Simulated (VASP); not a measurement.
InP: single point with PBE-based screened hybrid with 25 % exact exchange

Crystal: InP.

```xyz
2
Lattice="0.0000 2.9571 2.9571 2.9571 0.0000 2.9571 2.9571 2.9571 0.0000" Properties=species:S:1:pos:R:3 pbc="T T T"
In    0.0000    0.0000    0.0000
P     4.4357    4.4357    4.4357
```

| Quantity | Value |
| --- | --- |
| Program | VASP 6.6.1 |
| Task | single point |
| Functional | PBE-based screened hybrid with 25 % exact exchange |
| Potentials or basis | VASP PAW PBE potentials, release 64 (In_d, P) |
| Cutoff | 520 eV |
| k mesh | 4 × 4 × 4 |
| Occupations | fermi-dirac, width 0.05 eV |
| Spin | no spin polarisation |
| Dipole correction | no |
| Grid for exact exchange (PRECFOCK) | Normal |
| Share of exact exchange | 0.25 |
| Further INCAR settings | ALGO = Normal; EDIFF = 1e-07; NBANDS = 16 |
| Screening parameter | 0.3 1/Å |

```
Pressure               : -0.1 GPa
Band gap on the k mesh : 1.19 eV
```

Levels at points of the mesh, in eV from the valence-band top:
```csv
k point,band 5,band 6,band 7,band 8,band 9,band 10,band 11,band 12,band 13,band 14
"(0.00, 0.00, 0.00)",-15.62,-12.42,0.00,0.00,0.00,1.19,4.72,4.72,4.72,9.24
"(0.50, 0.00, 0.00)",-15.61,-10.65,-6.00,-1.00,-1.00,2.02,5.44,5.44,7.77,10.22
"(0.50, 0.50, 0.00)",-15.59,-9.97,-6.03,-2.40,-2.40,2.25,2.82,10.01,10.47,10.47
```

Wall time 3.6 min on 1 thread of AMD EPYC 9R45 96-Core Processor (Zen 5) (shared host), peak memory 0.25 GiB.

Caveat: the k points lie up to 0.46 Å⁻¹ apart; the PAW data sets were made with another functional, which shifts forces and pressure a little; spin-orbit coupling is left out, which moves the levels of the heavy elements.
